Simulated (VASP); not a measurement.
**Mn2S3: single point with PBE**

Crystal: Mn2S3.

```
CELL_PARAMETERS angstrom
3.88951 0.00000 0.00000
0.00000 3.88951 0.00000
0.00000 0.00000 6.25398
ATOMIC_POSITIONS crystal
Mn 0.50000 0.50000 0.35888
Mn 0.00000 0.00000 0.85636
S 0.50000 0.00000 0.54360
S 0.00000 0.50000 0.54360
S 0.50000 0.50000 0.99681
```

The cell was generated, and may not be a known phase.

```json
{"Program": "VASP 6.6.1", "Task": "single point", "Functional": "PBE", "Potentials or basis": "VASP PAW PBE potentials, release 64 (Mn_pv, S)", "Cutoff": "500 eV", "k mesh": "3 × 3 × 2", "Occupations": "gaussian, width 0.15 eV", "Spin": "collinear spin, ferromagnetic start", "Starting moments": "[4.0, 4.0, 0.0, 0.0, 0.0] μB"}
```

```
Pressure                                              : -0.4 GPa
Largest force                                         : 0.042 eV/Å
Net moment                                            : 7.78 μB per cell
Site moments                                          : Mn +2.87, +4.32; S -0.04, +0.05 (each value once) μB
Valence electrons inside the program's atomic spheres : Mn 11.75, 11.20; S 3.66, 3.68 (each value once)
```

Forces on the atoms (eV/Å):
```
Mn   0.000  0.000 -0.003
Mn   0.000  0.000 -0.025
S    0.000  0.000 -0.007
S    0.000  0.000 -0.007
S    0.000  0.000  0.042
```

Stress tensor (GPa, compression positive):
```
-0.18  0.00  0.00
 0.00 -0.18  0.00
 0.00  0.00 -0.74
```

Levels at points of the mesh, in eV from the Fermi level:
Spin up:
```tsv
k point	band 22	band 23	band 24	band 25	band 26	band 27	band 28	band 29	band 30	band 31
(0.00, 0.00, 0.00)	-2.76	-0.69	-0.69	-0.58	0.99	1.20	1.20	1.31	3.22	5.36
(0.00, 0.00, 0.50)	-1.81	-1.56	-1.55	-1.55	0.99	1.12	1.12	1.46	3.06	5.79
```
Spin down:
```csv
k point,band 15,band 16,band 17,band 18,band 19,band 20,band 21,band 22
"(0.00, 0.00, 0.00)",-2.14,-2.14,-0.83,-0.83,0.02,0.06,0.48,0.89
"(0.00, 0.00, 0.50)",-2.12,-2.12,-0.73,-0.73,0.08,0.32,0.66,0.86
```

It took 31 s on 1 thread of Intel Xeon 8481C, on a shared host, peak memory 0.22 GiB.

Caveat: the k points lie up to 0.54 Å⁻¹ apart; semilocal functionals often make such compounds metallic where correlation or magnetic order opens a gap, which also shifts bond lengths; the run started ferromagnetic, and an antiferromagnetic order may lie lower in energy. With open d or f shells a metallic result of PBE can be an artefact of self-interaction; +U or a hybrid may open a gap.
